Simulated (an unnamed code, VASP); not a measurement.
**PbS: VASP beside the unnamed code**

Contents of POSCAR:

```
PbS
1.0
    4.1234513027      0.0000000000      0.0000000000
   -2.0617256514      3.5710135794      0.0000000000
    0.0000000000      0.0000000000      7.3337316350
Pb S
2 2
Direct
    0.0000000000      0.0000000000      0.0000000000
    0.0000000000      0.0000000000      0.5000000000
    0.3333333333      0.6666666667      0.2500000000
    0.6666666667      0.3333333333      0.7500000000
```

The input INCAR.step1:

```
  PREC = Accurate
  ENCUT = 520
  EDIFF = 1E-5
  ISMEAR = 1
  SIGMA = 0.5
  LREAL = F
  LASPH = T
  NELM = 60
  ALGO = Normal
  ISIF = 2
  LWAVE = T
  LCHARG = F
  NBANDS = 28
  GGA = PE
  KPAR = 2
```

The input INCAR.step2:

```
  PREC = Accurate
  ENCUT = 520
  EDIFF = 1E-7
  ISMEAR = 1
  SIGMA = 0.5
  LREAL = F
  LASPH = T
  NELM = 60
  ALGO = Normal
  ISIF = 2
  LWAVE = F
  LCHARG = F
  GGA = PE
  LHFCALC = T
  HFSCREEN = 0.2079
  PRECFOCK = Normal
  NBANDS = 28
  ISTART = 1
  KPAR = 2
```

KPOINTS

```
regular mesh
0
Gamma
  6 6 2
```

Input for the unnamed code:

```yaml
crystal:
  lattice:
    - [4.1234513027, 0.0, 0.0]
    - [-2.0617256514, 3.5710135794, 0.0]
    - [0.0, 0.0, 7.333731635]
  atoms:
    - { symbol: Pb, position: [0.0, 0.0, 0.0] }
    - { symbol: Pb, position: [0.0, 0.0, 0.5] }
    - { symbol: S, position: [0.3333333333, 0.6666666667, 0.25] }
    - { symbol: S, position: [0.6666666667, 0.3333333333, 0.75] }
kpoints:
  mp_grid: { grid: [6, 6, 2] }
hamiltonian:
  xc: hse06
scf:
  occupations: { method: methfessel_paxton, width: 0.5 }
  n_extra_bands: 5
output:
  forces: true
  stress: true
  eigenvalues: true
```

Alike in both runs: task single point; functional HSE06; k mesh 6 × 6 × 2; occupations methfessel-paxton of order 1, width 0.5 eV; no spin polarisation.

|  | VASP | unnamed code |
| --- | --- | --- |
| version | VASP 6.6.1 | unnamed code |
| potentials or method | VASP PAW PBE potentials, release 64 (Pb_d, S) | plane waves |
| plane-wave cutoff (eV) | 520 | 420 |
| valence electrons in the cell | 40 | 40 |

```csv
,VASP,unnamed code,unnamed code less VASP
pressure (GPa),-0.2,-0.1,+0.08
"traceless stress, the component that is largest in VASP (GPa)",-0.28,-0.27,+0.004
```

The unnamed code's warnings: stress exchange threshold loose, stress scf threshold loose.

The k mesh is coarse, so the values compare programs but aren't converged. Spin-orbit coupling is off throughout.

Run times:

|  | VASP | unnamed code |
| --- | --- | --- |
| wall time | not given | 12 s |
| run on | 2 cores (one MPI rank each) | 4 threads |
| processor | Intel Xeon Platinum 8259CL (Skylake/Cascade Lake) | not recorded |
| launch command | `mpirun -np 2 vasp_std > vasp.out` | `dft run input.yaml --threads 4 --pin off --max-ram 3686MiB --backend cpu --events-out ev --progress --plain --runs-dir out` |

Each run was timed once on a shared host, so it is rough. A run may also have computed things that aren't shown. The unnamed code was a development build.
